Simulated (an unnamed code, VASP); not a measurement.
ZnO in VASP and in the unnamed code

The input POSCAR:

```
ZnO
1.0
    0.0000000000      2.1337703864      2.1337703864
    2.0910949787      0.0000000000      2.1337703864
    2.0910949787      2.1337703864      0.0000000000
Zn O
1 1
Direct
    0.0000000000      0.0000000000      0.0000000000
    0.5000000000      0.5000000000      0.5000000000
```

Contents of INCAR.step1:

```
SYSTEM = ZnO
PREC     = Accurate       ! precision mode
ENCUT    = 1480           ! plane-wave cutoff, eV
ISMEAR   = 0              ! smearing method
SIGMA    = 0.01           ! smearing width, eV
LREAL    = .False.        ! projectors in reciprocal space
LASPH    = .True.         ! aspherical terms in the spheres
NELM     = 120            ! most SCF steps
NBANDS   = 16             ! bands
GGA      = PE             ! functional
ALGO     = Normal         ! electronic algorithm
EDIFF    = 1E-5           ! SCF threshold, eV
LWAVE    = .True.         ! write WAVECAR
LCHARG   = .False.        ! write CHGCAR
GGA_COMPAT= .False.
```

INCAR.step2

```
SYSTEM = ZnO
PREC     = Accurate       ! precision mode
ENCUT    = 1480           ! plane-wave cutoff, eV
EDIFF    = 1E-6           ! SCF threshold, eV
ISMEAR   = 0              ! smearing method
SIGMA    = 0.01           ! smearing width, eV
LREAL    = .False.        ! projectors in reciprocal space
LASPH    = .True.         ! aspherical terms in the spheres
NELM     = 120            ! most SCF steps
ALGO     = Normal         ! electronic algorithm
ISIF     = 2              ! what is computed and relaxed
LWAVE    = .False.        ! write WAVECAR
LCHARG   = .False.        ! write CHGCAR
METAGGA  = R2SCAN         ! meta-GGA
LMIXTAU  = .True.       
NBANDS   = 16             ! bands
ISTART   = 1            
GGA_COMPAT= .False.
```

File KPOINTS:

```
regular mesh
0
Gamma
  10 10 10
  0 0 0
```

Input for the unnamed code:

```yaml
crystal:
  lattice:
    - [0.0, 2.1337703864, 2.1337703864]
    - [2.0910949787, 0.0, 2.1337703864]
    - [2.0910949787, 2.1337703864, 0.0]
  atoms:
    - { symbol: Zn, position: [0.0, 0.0, 0.0] }
    - { symbol: O, position: [0.5, 0.5, 0.5] }
kpoints:
  mp_grid: { grid: [10, 10, 10] }
  band_path:
    path:
      - [0.0, 0.0, 0.0]
      - [0.5, 0.0, 0.5]
      - [0.625, 0.25, 0.625]
      - [0.375, 0.375, 0.75]
      - [0.5, 0.5, 0.5]
      - [0.5, 0.25, 0.75]
    npoints: 1
hamiltonian:
  xc: r2scan
scf:
  occupations: { method: fixed }
  n_extra_bands: 4
output:
  forces: true
  stress: true
  eigenvalues: true
```

Change from the starting cell: uniaxial_x strain -2.0%.

Alike in both runs: task single point; functional r2SCAN; k mesh 10 × 10 × 10; no spin polarisation.

|  | VASP | unnamed code |
| --- | --- | --- |
| version | VASP 6.6.1 | unnamed code |
| potentials or method | VASP PAW PBE potentials, release 64 (Zn, O_h) | plane waves, PAW |
| plane-wave cutoff (eV) | 1480 | 500 |
| occupations | gaussian, width 0.01 eV | fixed |
| valence electrons in the cell | 18 | 18 |

```tsv
	VASP	unnamed code	unnamed code less VASP
gap on the k mesh at the Fermi level (eV)	1.59	1.61	+0.017
pressure (GPa)	5.6	4.2	-1.35
traceless stress, the component that is largest in VASP (GPa)	1.80	1.69	-0.113
```

VASP's potentials were made for PBE, not for r2SCAN.
